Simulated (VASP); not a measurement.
NiO, 4 atoms in the cell. The typed cell holds 4 atoms: a = 5.201 Å, b = 5.201 Å, c = 5.201 Å, α = 33.60°, β = 33.60°, γ = 33.60°. 

| Quantity | Value |
| --- | --- |
| Program | VASP 6.6.1 |
| Task | single point |
| Functional | PBE |
| Potentials or basis | VASP PAW PBE potentials, release 64 (Ni, O) |
| Cutoff | 600 eV |
| k mesh | 9 × 9 × 9 |
| Occupations | gaussian, width 0.1 eV |
| Spin | collinear spin, antiferromagnetic start |
| Starting moments | [1.8, -1.8, 0.0, 0.0] μB |
| Hubbard terms | Ni d U = 6.2 eV |
| Dipole correction | no |
| Further INCAR settings | ALGO = Normal; EDIFF = 1e-06; NBANDS = 28 |

Potentials or basis: VASP PAW PBE potentials, release 64 (Ni, O).

Command:

```sh
$ cat potpaw_PBE.64/Ni/POTCAR potpaw_PBE.64/O/POTCAR > POTCAR
$ mpirun -np 1 vasp_std > vasp.out
```

Hardware: 1 thread of Oxide Virtual Turin-like Processor, with other jobs on the host.

Q: Estimate the wall time of this run.

A: Run time: 19 min on 1 thread of Oxide Virtual Turin-like Processor, with other jobs on the host, peak memory 0.38 GiB. Counts: scf iterations 17, k points 85.
